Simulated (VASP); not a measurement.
SiS2: single point with PBE

The system is SiS2.

```xyz
3
Lattice="0.0000 2.9470 2.9470 2.9470 0.0000 2.9470 2.9470 2.9470 0.0000" Properties=species:S:1:pos:R:3 pbc="T T T"
Si    0.0000    0.0000    0.0000
S     1.4735    1.4735    1.4735
S     4.4204    4.4204    4.4204
```

- Program: VASP 6.6.1
- Task: single point
- Functional: PBE
- Potentials or basis: VASP PAW PBE potentials, release 64 (Si, S)
- Cutoff: 500 eV
- k mesh: 2 × 2 × 2
- Occupations: fermi-dirac, width 0.02 eV
- Spin: no spin polarisation

```json
{
  "Pressure": "-4.8 GPa",
  "Band gap on the k mesh": "zero (bands 8 and 9 overlap by 2.19 eV)"
}
```

Levels at points of the mesh, in eV from the Fermi level:
| k point | band 4 | band 5 | band 6 | band 7 | band 8 | band 9 | band 10 | band 11 | band 12 | band 13 |
| --- | --- | --- | --- | --- | --- | --- | --- | --- | --- | --- |
| (0.00, 0.00, 0.00) | -4.35 | -4.35 | -2.32 | -2.22 | -2.22 | -2.22 | 1.68 | 1.68 | 1.68 | 5.02 |
| (0.50, 0.00, 0.00) | -4.51 | -4.51 | -3.49 | -3.35 | -3.35 | 1.93 | 4.33 | 4.33 | 6.76 | 7.29 |
| (0.50, 0.50, 0.00) | -6.43 | -6.43 | -1.84 | -0.03 | -0.03 | 1.05 | 3.73 | 5.82 | 5.82 | 7.54 |

Run time: 7 s on 1 thread of Intel Xeon 8259CL, with other jobs on the host, peak memory 0.15 GiB.

Caveat: the k points lie up to 0.92 Å⁻¹ apart, too coarse for converged energies and pressures of a metal.
